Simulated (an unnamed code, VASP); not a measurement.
# GaP: VASP beside the unnamed code

Contents of INCAR:

```
SYSTEM = GaP
ALGO = Normal
EDIFF = 1E-6
ENCUT = 500
GGA = PS
GGA_COMPAT = .False.
ISIF = 2
ISMEAR = 0
LASPH = .True.
LCHARG = .False.
LREAL = .False.
LWAVE = .False.
NBANDS = 26
NELM = 120
PREC = Accurate
SIGMA = 0.02
```

The input KPOINTS:

```
k-points
0
Gamma
  12 12 12
  0 0 0
```

File POSCAR:

```
GaP
1.0
    1.9150641947      1.1056628267      6.3577509527
   -1.9150641947      1.1056628267      6.3577509527
    0.0000000000     -2.2113256583      6.3577509518
Ga P
2 2
Direct
    0.4357902565      0.4357902565      0.4357902565
    0.5642097435      0.5642097435      0.5642097435
    0.0578063680      0.0578063680      0.0578063680
    0.9421936320      0.9421936320      0.9421936320
```

Input for the unnamed code:

```yaml
crystal:
  lattice:
    - [1.9150641947, 1.1056628267, 6.3577509527]
    - [-1.9150641947, 1.1056628267, 6.3577509527]
    - [0.0, -2.2113256583, 6.3577509518]
  atoms:
    - { symbol: Ga, position: [0.4357902565, 0.4357902565, 0.4357902565] }
    - { symbol: Ga, position: [0.5642097435, 0.5642097435, 0.5642097435] }
    - { symbol: P, position: [0.057806368, 0.057806368, 0.057806368] }
    - { symbol: P, position: [0.942193632, 0.942193632, 0.942193632] }
basis:
  ecutwfc: 420
kpoints:
  mp_grid: { grid: [12, 12, 12] }
hamiltonian:
  xc: pbesol
  pseudopotentials: { kind: paw, paw: { folder: soft_1 } }
scf:
  occupations: { method: gaussian, width: 0.02 }
output:
  forces: true
  stress: true
  eigenvalues: true
```

Alike in both runs: task single point; functional PBEsol; k mesh 12 × 12 × 12; occupations gaussian, width 0.02 eV; no spin polarisation.

|  | VASP | unnamed code |
| --- | --- | --- |
| version | VASP 6.6.1 | unnamed code |
| potentials or method | VASP PAW PBE potentials, release 64 (Ga_d, P) | scalar-relativistic, plane waves, PAW |
| plane-wave cutoff (eV) | 500 | 420 |
| valence electrons in the cell | 36 | 36 |

|  | VASP | unnamed code | unnamed code less VASP |
| --- | --- | --- | --- |
| gap on the k mesh at the Fermi level (eV) | 0.69 | 0.68 | -0.011 |
| least direct gap on the mesh (eV) | 1.15 | 1.15 | 0.000 |
| pressure (GPa) | -0.1 | 0.0 | +0.07 |
| rms of the force components (eV/Å) | 0.005 | 0.000 | -0.0050 |

VASP's potentials were made for PBE, not for PBEsol, and the unnamed code warns of the same on its side. Atom by atom the forces differ by 0.005 eV/Å (rms over components). With one functional, cell and mesh, what is left measures potentials, basis and numerics.

Run times:

- unnamed code: 27 s of wall time on 2 threads of an AMD EPYC (Zen 3), started by `dft run input.yaml --threads 2 --pin off --max-ram 5120MiB --backend cpu --events-out ev --progress --plain --runs-dir out`.

Each time is that of a single run on a host shared with other jobs, which can slow it. A run may also have computed things that aren't shown. The unnamed code was a development build. These times show the scale of the cost.
